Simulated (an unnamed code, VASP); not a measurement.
# InGaN2: VASP beside the unnamed code

```
CELL_PARAMETERS angstrom
3.32990 0.00000 0.00000
-1.66495 2.88377 0.00000
0.00000 0.00000 5.43828
ATOMIC_POSITIONS crystal
In 0.00000 0.00000 0.99840
Ga 0.66667 0.33333 0.49536
N 0.66667 0.33333 0.14562
N 0.00000 0.00000 0.60222
```

Alike in both runs: task single point; functional r2SCAN; k mesh 6 × 6 × 3; no spin polarisation.

|  | VASP | unnamed code |
| --- | --- | --- |
| version | VASP 6.6.1 | unnamed code |
| potentials or method | VASP PAW PBE potentials, release 64 (In_d, Ga_d, N), cutoff 660 eV | plane waves, PAW |
| occupations | methfessel-paxton of order 1, width 0.117 eV | cold, width 0.15 eV |
| valence electrons in the cell | 36 | 36 |

|  | VASP | unnamed code | unnamed code less VASP |
| --- | --- | --- | --- |
| pressure (GPa) | 6.0 | 5.2 | -0.78 |
| traceless stress, the component that is largest in VASP (GPa) | 0.62 | 0.60 | -0.025 |

VASP's potentials were made for PBE, not for r2SCAN. The unnamed code's warnings: stress scf threshold loose.
